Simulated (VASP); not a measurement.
A run of VASP 6.6.1 is set up as follows.

File INCAR:

```
PREC = Accurate
ENCUT = 600
EDIFF = 1E-6
ISMEAR = 0
SIGMA = 0.1
LREAL = F
LASPH = T
NELM = 80
ALGO = Normal
ISIF = 3
LWAVE = F
LCHARG = F
GGA = PE
IBRION = 2
NSW = 90
EDIFFG = -0.04
```

Contents of KPOINTS:

```
Automatic mesh
0
Gamma
  6 6 6
```

File POSCAR:

```
Al3GaN4
1.0
   -2.3703821800      2.3703821800      4.7407643700
    2.3703821800     -2.3703821800      4.7407643700
    2.3703821800      2.3703821800     -4.7407643700
Al Ga N
3 1 4
Direct
    0.0000000000      0.0000000000      0.0000000000
    0.2500000000      0.7500000000      0.5000000000
    0.7500000000      0.2500000000      0.5000000000
    0.5000000000      0.5000000000      0.0000000000
    0.7500000000      0.7500000000      0.0000000000
    0.2500000000      0.2500000000      0.0000000000
    0.5000000000      0.0000000000      0.5000000000
    0.0000000000      0.5000000000      0.5000000000
```

Potentials or basis: VASP PAW PBE potentials, release 64 (Al, Ga_d, N).

The run is started by

```bash
$ cat potpaw_PBE.64/Al/POTCAR potpaw_PBE.64/Ga_d/POTCAR potpaw_PBE.64/N/POTCAR > POTCAR
$ mpirun -np 1 vasp_std > vasp.out
```

Q: Predict the relaxed cell.

A: a = 5.053 Å, b = 5.053 Å, c = 5.053 Å, α = 131.83°, β = 131.83°, γ = 70.49°.

Q: Estimate the band gap on the k mesh.

A: 2.27 eV, indirect (least direct gap 2.86 eV).

Q: What does it give for the space group after relaxing (to 0.05 Å)?

A: I4/mmm (No. 139).

Step by step:
```
step  energy change (eV)  largest force (eV/Å)  pressure (GPa)  volume (Å³)
   1              0.0000                0.4099          -40.65       106.55
   2             -6.0071                0.7897           35.94        62.47
   3             -6.7849                0.6612           -0.11        70.22
   4             -6.7814                0.6703            2.17        69.60
   5             -6.8066                0.1401           -1.95        70.74
   6             -6.8068                0.1867           -1.61        70.64
   7             -6.8109                0.0644            0.52        70.02
   8             -6.8113                0.0014           -0.04        70.17
```

Caveat: the volume moved by over 15 % at a fixed basis, so the end points are rough. A hybrid or GW would open this gap; PBE tends to underestimate it.

Timing: the PBE cell relaxation behind this (8 atoms in its input) needed 13 min of wall time on one MPI rank of AMD EPYC 7R43 (Zen 3). The host was shared, so the time is rough.
